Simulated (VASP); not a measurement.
# CdPtC6N6 (Fm-3m) in VASP: single point with PBE

Aim: the single point of CdPtC6N6 with PBE.

All numbers are computed with VASP 6.6.1; they aren't measurements. Logs are shortened: lines on timing, memory, paths and dates and some standing lists are left out, and cuts for length are marked.

### Step 1. The cell of the first run

Symmetry: Fm-3m, No. 225, cubic system. The conventional cell has a = 10.947 Å, b = 10.947 Å, c = 10.947 Å, α = 90.00°, β = 90.00°, γ = 90.00°. Cd (site symmetry m-3m) has 6 N at 2.31 Å within 3.1 Å. Within 2.7 Å of Pt (site symmetry m-3m) lie 6 C at 2.01 Å. Within 1.6 Å of C (site symmetry 4mm) lie 1 N at 1.16 Å. N (site symmetry 4mm) has 1 C at 1.16 Å within 1.6 Å.

### Step 2. Single point, PBE

The input, INCAR:

```
SYSTEM = CdPtC6N6
PREC = Accurate
ENCUT = 520
EDIFF = 1E-6
ISMEAR = -1
SIGMA = 0.05
LREAL = .FALSE.
LASPH = .TRUE.
NELM = 100
ALGO = Normal
ISIF = 2
LWAVE = .FALSE.
LCHARG = .TRUE.
GGA = PE
LELF = .TRUE.
LVHAR = .TRUE.
NBANDS = 51
```

The input, KPOINTS:

```
regular mesh
0
G
  5 5 5
  0 0 0
```

The input, POSCAR:

```
CdPtC6N6
1.0
    0.0000000000      5.4737000000      5.4737000000
    5.4737000000      0.0000000000      5.4737000000
    5.4737000000      5.4737000000      0.0000000000
Cd Pt C N
1 1 6 6
Direct
    0.5000000000      0.5000000000      0.5000000000
    0.0000000000      0.0000000000      0.0000000000
    0.1832732474      0.1832732474      0.8167267526
    0.8167267526      0.8167267526      0.1832732474
    0.8167267526      0.1832732474      0.1832732474
    0.1832732474      0.8167267526      0.8167267526
    0.1832732474      0.8167267526      0.1832732474
    0.8167267526      0.1832732474      0.8167267526
    0.2889924317      0.2889924317      0.7110075683
    0.7110075683      0.7110075683      0.2889924317
    0.7110075683      0.2889924317      0.2889924317
    0.2889924317      0.7110075683      0.7110075683
    0.2889924317      0.7110075683      0.2889924317
    0.7110075683      0.2889924317      0.7110075683
```

Potentials or basis: VASP PAW PBE potentials, release 64 (Cd, Pt, C, N).

Command:

```sh
> cat potpaw_PBE.64/Cd/POTCAR potpaw_PBE.64/Pt/POTCAR potpaw_PBE.64/C/POTCAR potpaw_PBE.64/N/POTCAR > POTCAR
> mpirun -np 1 vasp_std > vasp.out
```

OUTCAR:

```text
SYSTEM = CdPtC6N6
   PREC = Accurate
   ENCUT = 520
   EDIFF = 1E-6
   ISMEAR = -1
   LREAL = .FALSE.
   LASPH = .TRUE.
   NELM = 100
   ISIF = 2
   GGA = PE

 ion  position               nearest neighbor table
   1  0.500  0.500  0.500-   9 2.31  10 2.31  11 2.31  12 2.31  13 2.31  14 2.31
   2  0.000  0.000  0.000-   3 2.01   4 2.01   5 2.01   6 2.01   7 2.01   8 2.01
   3  0.183  0.183  0.817-   9 1.16   2 2.01
   4  0.817  0.817  0.183-  10 1.16   2 2.01
   5  0.817  0.183  0.183-  11 1.16   2 2.01
   6  0.183  0.817  0.817-  12 1.16   2 2.01
   7  0.183  0.817  0.183-  13 1.16   2 2.01
   8  0.817  0.183  0.817-  14 1.16   2 2.01
   9  0.289  0.289  0.711-   3 1.16   1 2.31
  10  0.711  0.711  0.289-   4 1.16   1 2.31
  11  0.711  0.289  0.289-   5 1.16   1 2.31
  12  0.289  0.711  0.711-   6 1.16   1 2.31
  13  0.289  0.711  0.289-   7 1.16   1 2.31
  14  0.711  0.289  0.711-   8 1.16   1 2.31

  LATTYP: Found a face centered cubic cell.
 ALAT       =    10.9474000000

  Lattice vectors:

 A1 = (   0.0000000000,   5.4737000000,   5.4737000000)
 A2 = (   5.4737000000,   0.0000000000,   5.4737000000)
 A3 = (   5.4737000000,   5.4737000000,   0.0000000000)

Analysis of symmetry for initial positions (statically):
=====================================================================
 Subroutine PRICEL returns:
 Original cell was already a primitive cell.

 Routine SETGRP: Setting up the symmetry group for a
 face centered cubic supercell.

 Subroutine GETGRP returns: Found 48 space group operations
 (whereof 48 operations were pure point group operations)
 out of a pool of 48 trial point group operations.

The static configuration has the point symmetry O_h .

Analysis of symmetry for dynamics (positions and initial velocities):
=====================================================================
 Subroutine PRICEL returns:
 Original cell was already a primitive cell.

 Routine SETGRP: Setting up the symmetry group for a
 face centered cubic supercell.

 Subroutine GETGRP returns: Found 48 space group operations
 (whereof 48 operations were pure point group operations)
 out of a pool of 48 trial point group operations.

The dynamic configuration has the point symmetry O_h .

 Subroutine INISYM returns: Found 48 space group operations
 (whereof 48 operations are pure point group operations),
 and found     1 'primitive' translations

----------------------------------------------------------------------------------------

                                     Primitive cell

  volume of cell :     327.9993

  direct lattice vectors                    reciprocal lattice vectors
     0.000000000  5.473700000  5.473700000    -0.091345890  0.091345890  0.091345890
     5.473700000  0.000000000  5.473700000     0.091345890 -0.091345890  0.091345890
     5.473700000  5.473700000  0.000000000     0.091345890  0.091345890 -0.091345890

  length of vectors
     7.740980776  7.740980776  7.740980776     0.158215723  0.158215723  0.158215723

  position of ions in fractional coordinates (direct lattice)
     0.500000000  0.500000000  0.500000000
     0.000000000  0.000000000  0.000000000
     0.183273247  0.183273247  0.816726753
     0.816726753  0.816726753  0.183273247
     0.816726753  0.183273247  0.183273247
     0.183273247  0.816726753  0.816726753
     0.183273247  0.816726753  0.183273247
     0.816726753  0.183273247  0.816726753
     0.288992432  0.288992432  0.711007568
     0.711007568  0.711007568  0.288992432
     0.711007568  0.288992432  0.288992432
     0.288992432  0.711007568  0.711007568
     0.288992432  0.711007568  0.288992432
     0.711007568  0.288992432  0.711007568

  ion indices of the primitive-cell ions
   primitive index   ion index
                 1           1
                 2           2
                 3           3
                 4           4
                 5           5
                 6           6
                 7           7
                 8           8
                 9           9
                10          10
                11          11
                12          12
                13          13
                14          14

----------------------------------------------------------------------------------------

 KPOINTS: regular mesh

Automatic generation of k-mesh.
 Grid dimensions read from file:
 generate k-points for:    5    5    5

 Generating k-lattice:

  Cartesian coordinates                     Fractional coordinates (reciprocal lattice)
    -0.018269178  0.018269178  0.018269178     0.200000000  0.000000000  0.000000000
     0.018269178 -0.018269178  0.018269178     0.000000000  0.200000000  0.000000000
     0.018269178  0.018269178 -0.018269178     0.000000000  0.000000000  0.200000000

  Length of vectors
     0.031643145  0.031643145  0.031643145

  Shift w.r.t. Gamma in fractional coordinates (k-lattice)
     0.000000000  0.000000000  0.000000000

 Subroutine IBZKPT returns following result:
 ===========================================

 Found     10 irreducible k-points:

 Following reciprocal coordinates:
            Coordinates               Weight
  0.000000  0.000000  0.000000      1.000000
  0.200000  0.000000  0.000000      8.000000
  0.400000  0.000000  0.000000      8.000000
  0.200000  0.200000  0.000000      6.000000
  0.400000  0.200000  0.000000     24.000000
 -0.400000  0.200000  0.000000     24.000000
 -0.200000  0.200000  0.000000     12.000000
  0.400000  0.400000  0.000000      6.000000
 -0.400000  0.400000  0.000000     12.000000
 -0.400000  0.400000  0.200000     24.000000
   k-points           NKPTS =     10   k-points in BZ     NKDIM =     10   number of bands    NBANDS=     51
   number of dos      NEDOS =    301   number of ions     NIONS =     14
   total plane-waves  NPLWV = 216000
   dimension x,y,z NGX =    60 NGY =   60 NGZ =   60
   dimension x,y,z NGXF=   120 NGYF=  120 NGZF=  120
   ions per type =               1   1   6   6
   NGX,Y,Z   is equivalent  to a cutoff of  12.89, 12.89, 12.89 a.u.
   NGXF,Y,Z  is equivalent  to a cutoff of  25.77, 25.77, 25.77 a.u.
 SYSTEM =  CdPtC6N6
   PREC   = accura    normal or accurate (medium, high low for compatibility)
   ISTART =      0    job   : 0-new  1-cont  2-samecut
   ICHARG =      2    charge: 1-file 2-atom 10-const
   ISPIN  =      1    spin polarized calculation?
   LNONCOLLINEAR =      F non collinear calculations
   LSORBIT =      F    spin-orbit coupling
   LASPH  =      T    aspherical Exc in radial PAW
   ENCUT  =  520.0 eV  38.22 Ry    6.18 a.u.  14.39 14.39 14.39*2*pi/ulx,y,z
   NELM   =    100;   NELMIN=  2; NELMDL= -5     # of ELM steps
   EDIFF  = 0.1E-05   stopping-criterion for ELM
   LREAL  =      F    real-space projection
   EDIFFG = 0.1E-04   stopping-criterion for IOM
   NSW    =      0    number of steps for IOM
   IBRION =     -1    ionic relax: 0-MD 1-quasi-New 2-CG
   NFREE  =      0    steps in history (QN), initial steepest desc. (CG)
   ISIF   =      2    stress and relaxation
   ISYM   =      2    0-nonsym 1-usesym 2-fastsym
   POTIM  = 0.5000    time-step for ionic-motion
   TEBEG  =    0.0;   TEEND  =   0.0 temperature during run
   PSTRESS=    0.0 pullay stress
   NELECT =      76.0000    total number of electrons
   NUPDOWN=      -1.0000    fix difference up-down
   EMIN   =  10.00;   EMAX   =-10.00  energy-range for DOS
   EFERMI =   0.00;   METHOD = LEGACY
   ISMEAR =    -1;   SIGMA  =   0.05  broadening in eV -4-tet -1-fermi 0-gaus
   EFERMI_NEDOS =   21; number of points for ismear=-14 and -15
   IALGO  =     38    algorithm
   IMIX   =      4    mixing-type and parameters
     AMIX     =   0.40;   BMIX     =  1.00
     AMIX_MAG =   1.60;   BMIX_MAG =  1.00
  volume/ion in A,a.u.               =      23.43       158.10
  Fermi-wavevector in a.u.,A,eV,Ry     =   1.005515  1.900147 13.756301  1.011060
  Thomas-Fermi vector in A             =   2.138199
   LORBIT       =      0    0 simple, 1 ext, 2 COOP (PROOUT), +10 PAW based schemes
   GGA     = PE    functional components
   LHFCALC =     F    Hartree Fock is set to
   AEXX    =    0.0000 exact exchange contribution
   IVDW    =     0    specifies the selected vdW correction
   LEPSILON=     F    determine dielectric tensor
   LRPA    =     F    only Hartree local field effects (RPA)
 non-spin polarized calculation
  energy-cutoff  :      520.00
  volume of cell :      328.00
 maximum number of plane-waves:      8864
 NGX is ok and might be reduce to    60
   NGX = 29   NGY = 29   NGZ = 29

 number of electron      76.0000009 magnetization

 Free energy of the ion-electron system (eV)
  ---------------------------------------------------
  ext. energy  EPLUGINS =         0.00000000
  ---------------------------------------------------
  free energy    TOTEN  =      -107.46614715 eV

  energy without entropy =     -107.46614715  energy(sigma->0) =     -107.46614715

 E-fermi :  -2.9609     XC(G=0):  -6.4507

 val. band max:       -4.1306989439   @ k =  -0.4000   0.2000   0.0000
 cond. band min:       1.2048378564   @ k =   0.4000   0.4000   0.0000
 fundamental gap:      5.3355368003
 Fermi energy:        -2.9609134054

 k-point     1 :       0.0000    0.0000    0.0000
  band No.  band energies     occupation
      1     -19.4666      2.00000
      2     -19.3045      2.00000
      3     -19.3045      2.00000
      4     -19.3045      2.00000
      5     -19.2778      2.00000
      6     -19.2778      2.00000
[... 42 lines left out ...]
     49       3.2337      0.00000
     50       3.2337      0.00000
[... 475 lines left out ...]
     49       3.3502      0.00000
     50       3.9473      0.00000
 [bands above 50 left out]

------------------------ aborting loop because EDIFF is reached ----------------------------------------

  FORCE on cell =-STRESS in cart. coord.  units (eV):
  Direction    XX          YY          ZZ          XY          YZ          ZX
  --------------------------------------------------------------------------------------
  -------------------------------------------------------------------------------------
  Total        3.8221655      3.8221655      3.8221655     -0.0000000     -0.0000000      0.0000000
  in kB       18.6701195     18.6701195     18.6701195     -0.0000000     -0.0000000      0.0000000
  external PRESSURE =      18.6701195 kB  Pullay stress =       0.0000000 kB

 VOLUME and BASIS-vectors are now :
 -----------------------------------------------------------------------------
  energy-cutoff  :      520.00
  volume of cell :      328.00
      direct lattice vectors                 reciprocal lattice vectors
     0.000000000  5.473700000  5.473700000    -0.091345890  0.091345890  0.091345890
     5.473700000  0.000000000  5.473700000     0.091345890 -0.091345890  0.091345890
     5.473700000  5.473700000  0.000000000     0.091345890  0.091345890 -0.091345890

 POSITION                                       TOTAL-FORCE (eV/Angst)
 -----------------------------------------------------------------------------------
      5.47370      5.47370      5.47370        -0.000000     -0.000000     -0.000000
      0.00000      0.00000      0.00000        -0.000000     -0.000000     -0.000000
      5.47370      5.47370      2.00637        -0.000000     -0.000000     -0.482592
      5.47370      5.47370      8.94103        -0.000000     -0.000000      0.482592
      2.00637      5.47370      5.47370        -0.482592     -0.000000     -0.000000
      8.94103      5.47370      5.47370         0.482592     -0.000000     -0.000000
      5.47370      2.00637      5.47370        -0.000000     -0.482592     -0.000000
      5.47370      8.94103      5.47370        -0.000000      0.482592     -0.000000
      5.47370      5.47370      3.16372        -0.000000     -0.000000      0.408835
      5.47370      5.47370      7.78368        -0.000000     -0.000000     -0.408835
      3.16372      5.47370      5.47370         0.408835     -0.000000     -0.000000
      7.78368      5.47370      5.47370        -0.408835     -0.000000     -0.000000
      5.47370      3.16372      5.47370        -0.000000      0.408835     -0.000000
      5.47370      7.78368      5.47370        -0.000000     -0.408835     -0.000000
 -----------------------------------------------------------------------------------
    total drift:                                0.000000      0.000000      0.000000

  FREE ENERGIE OF THE ION-ELECTRON SYSTEM (eV)
  ---------------------------------------------------
  free  energy   TOTEN  =      -107.4661471484 eV

  energy  without entropy=     -107.4661471484  energy(sigma->0) =     -107.46614715
```

Wall time 8.3 min (1 thread of Oxide Virtual Turin-like, shared host); peak memory 0.56 GiB.

What came out:

| Property | Result |
| --- | --- |
| Free energy | -107.4661 eV |
| Pressure | 1.9 GPa |
| Largest force | 0.483 eV/Å |
| Band gap on the k mesh | 5.34 eV (least direct gap 5.49 eV) |

Forces on the atoms (eV/Å):
```
Cd   0.000  0.000  0.000
Pt   0.000  0.000  0.000
C    0.000  0.000 -0.483
C    0.000  0.000  0.483
C   -0.483  0.000  0.000
C    0.483  0.000  0.000
C    0.000 -0.483  0.000
C    0.000  0.483  0.000
N    0.000  0.000  0.409
N    0.000  0.000 -0.409
N    0.409  0.000  0.000
N   -0.409  0.000  0.000
N    0.000  0.409  0.000
N    0.000 -0.409  0.000
```

Caveat: spin-orbit coupling is left out, which moves the levels of the heavy elements; an odd mesh through Γ misses points on the zone boundary, where band edges can lie.
